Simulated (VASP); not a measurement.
Set up this calculation in VASP 6.6.1, as the native input.

- Task: relaxation of cell and atoms
- Functional: r2SCAN
- Potentials or basis: VASP PAW PBE potentials, release 64 (Si, O)
- Cutoff: 600 eV
- k mesh: 6 × 6 × 6
- Occupations: gaussian, width 0.02 eV
- Spin: no spin polarisation
- Target pressure: 3 GPa
- Dipole correction: no
- Further INCAR settings: ALGO = Normal; EDIFF = 1e-07; IBRION = 2; EDIFFG = -0.008; NSW = 70; ISIF = 3

The system is SiO2.

```xyz
6
Lattice="-2.4512 2.4512 3.6247 2.4512 -2.4512 3.6247 2.4512 2.4512 -3.6247" Properties=species:S:1:pos:R:3 pbc="T T T"
Si    0.0000    0.0000    0.0000
Si    0.0000    2.4512    1.8123
O     0.4778    1.2256    0.9062
O     1.2256    2.9290    2.7185
O    -1.2256    1.9734    2.7185
O    -0.4778    3.6768    0.9062
```

One way to write it, as run:

POSCAR

```
SiO2
1.0
   -2.4512173503      2.4512173503      3.6246591057
    2.4512173503     -2.4512173503      3.6246591057
    2.4512173503      2.4512173503     -3.6246591057
Si O
2 4
Direct
    0.0000000000      0.0000000000      0.0000000000
    0.7500000000      0.2500000000      0.5000000000
    0.3750000000      0.2224564809      0.3474564809
    0.9724564809      0.6250000000      0.8474564809
    0.7775435191      0.1250000000      0.1525435191
    0.8750000000      0.0275435191      0.6525435191
```

INCAR.step1

```
SYSTEM = SiO2
PREC     = Accurate       ! precision mode
ENCUT    = 600            ! plane-wave cutoff, eV
ISMEAR   = 0              ! smearing method
SIGMA    = 0.02           ! smearing width, eV
LREAL    = .False.        ! projectors in reciprocal space
LASPH    = .True.         ! aspherical terms in the spheres
NELM     = 100            ! most SCF steps
GGA      = PE             ! functional
ALGO     = Normal         ! electronic algorithm
EDIFF    = 1E-4           ! SCF threshold, eV
LWAVE    = .True.         ! write WAVECAR
LCHARG   = .False.        ! write CHGCAR
```

INCAR.step2

```
SYSTEM = SiO2
PREC     = Accurate       ! precision mode
ENCUT    = 600            ! plane-wave cutoff, eV
EDIFF    = 1E-7           ! SCF threshold, eV
ISMEAR   = 0              ! smearing method
SIGMA    = 0.02           ! smearing width, eV
LREAL    = .False.        ! projectors in reciprocal space
LASPH    = .True.         ! aspherical terms in the spheres
NELM     = 100            ! most SCF steps
ALGO     = Normal         ! electronic algorithm
ISIF     = 3              ! what is computed and relaxed
LWAVE    = .False.        ! write WAVECAR
LCHARG   = .False.        ! write CHGCAR
METAGGA  = R2SCAN         ! meta-GGA
LMIXTAU  = .True.       
IBRION   = 2              ! ionic algorithm
NSW      = 70             ! ionic steps
EDIFFG   = -0.008         ! ionic threshold
PSTRESS  = 30.0         
ISTART   = 1
```

KPOINTS

```
Automatic mesh
0
Gamma
  6 6 6
  0 0 0
```

Potentials or basis: VASP PAW PBE potentials, release 64 (Si, O).

Launch:

```sh
$ cat potpaw_PBE.64/Si/POTCAR potpaw_PBE.64/O/POTCAR > POTCAR
$ cp INCAR.step1 INCAR
$ mpirun -np 1 vasp_std > vasp.out
$ cp INCAR.step2 INCAR
$ mpirun -np 1 vasp_std > vasp.out
```

It gave:

* Relaxed volume: 13.32 Å³/atom
* Relaxed cell: a = 4.922 Å, b = 4.922 Å, c = 4.922 Å, α = 123.15°, β = 123.15°, γ = 84.62°
* Space group after relaxing (to 0.1 Å): I-42d (No. 122)
* Energy change on relaxing (the run minimises the enthalpy): +7.4 meV/atom
* Ionic steps: 16
* Pressure after relaxing: 3.0 GPa
* Band gap on the k mesh: 7.00 eV

Caveat: the cell is relaxed towards a set pressure, so the run minimises the enthalpy, not the energy; the PAW data sets were made with another functional, which shifts forces and pressure a little.

It took 27 min on 1 thread of Intel(R) Xeon(R) 6975P-C (Granite Rapids) (shared host), peak memory 0.28 GiB.
